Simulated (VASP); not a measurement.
# InP: single point with LDA

InP, a slab with vacuum:

```
In P
1.0
     4.34500    0.00000    0.00000
    -2.17250    3.76288    0.00000
     0.00000    0.00000   28.00000
In P
1 1
Cartesian
  0.0000 2.5086 14.2855
  2.1725 1.2543 13.7145
```

```yaml
Program: VASP 6.6.1
Task: single point
Functional: LDA
Potentials_or_basis: VASP PAW LDA potentials, release 64 (In_d, P)
Cutoff: 400 eV
k_mesh: 9 × 9 × 1
Occupations: gaussian, width 0.02 eV
Spin: no spin polarisation
```

| Property | Result |
| --- | --- |
| Largest force | 0.428 eV/Å |
| Band gap on the k mesh | 0.59 eV, indirect (least direct gap 0.84 eV) |

Forces on the atoms (eV/Å):
```
In   0.000  0.000 -0.428
P    0.000  0.000  0.428
```

Levels at points of the mesh, in eV from the valence-band top:
```
           k point  band 5  band 6  band 7  band 8  band 9  band 10  band 11  band 12  band 13  band 14
(0.00, 0.00, 0.00)  -13.82   -9.77   -2.01   -0.25   -0.25     0.59     3.41     4.70     4.70     5.02
```

Run time: 74 s on 1 thread of AMD EPYC 7R43 64-Core Processor (Zen 3) (shared host), peak memory 0.28 GiB.

Caveat: spin-orbit coupling is left out, which moves the levels of the heavy elements.
